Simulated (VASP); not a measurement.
Input of a VASP 6.6.1 run:

The input INCAR:

```
SYSTEM = ZnS
PREC = Accurate
ENCUT = 400
EDIFF = 1E-6
ISMEAR = 0
SIGMA = 0.03
LREAL = .FALSE.
LASPH = .TRUE.
NELM = 120
ALGO = Normal
ISIF = 2
LWAVE = .FALSE.
LCHARG = .TRUE.
LDIPOL = .TRUE.
IDIPOL = 3
DIPOL = 0.5 0.5 0.500
GGA = PE
LELF = .TRUE.
LVHAR = .TRUE.
LVACPOTAV = .TRUE.
NBANDS = 46
GGA_COMPAT = .FALSE.
NELMDL = -8
```

The input KPOINTS:

```
Automatic mesh
0
G
  8 6 1
  0 0 0
```

POSCAR

```
ZnS
1.0
    3.8492408840      0.0000000000      0.0000000000
    0.0000000000      5.4436486844      0.0000000000
    0.0000000000      0.0000000000     19.7738156074
Zn S
4 4
Direct
    0.0000000000      0.0470376679      0.3769225083
    0.5000000000      0.4797965290      0.4446348213
    0.0000000000     -0.0202036217      0.5553677079
    0.5000000000      0.5470375148      0.6230800720
    0.5000000000      0.2424832121      0.3468121298
    0.0000000000      0.7306828696      0.4538305297
    0.5000000000      0.2306827763      0.5461720681
    0.0000000000      0.7424830520      0.6531904161
```

Potentials or basis: VASP PAW PBE potentials, release 64 (Zn, S).

Command:

```sh
$ cat potpaw_PBE.64/Zn/POTCAR potpaw_PBE.64/S/POTCAR > POTCAR
$ mpirun -np 1 vasp_std > vasp.out
```

Predict the largest force.

0.022 eV/Å.

What does it give for the band gap on the k mesh?

2.43 eV.

Forces in eV/Å, atoms in the order of the input:
```
Zn   0.000  0.005 -0.003
Zn   0.000 -0.004 -0.003
Zn   0.000 -0.004  0.003
Zn   0.000  0.005  0.003
S    0.000  0.006 -0.021
S    0.000 -0.007  0.005
S    0.000 -0.007 -0.005
S    0.000  0.006  0.021
```

Timing: the PBE single point behind this (8 atoms in its input) took 7.5 min (wall time) on one MPI rank of virtual AMD Turin. The host was shared with other jobs.
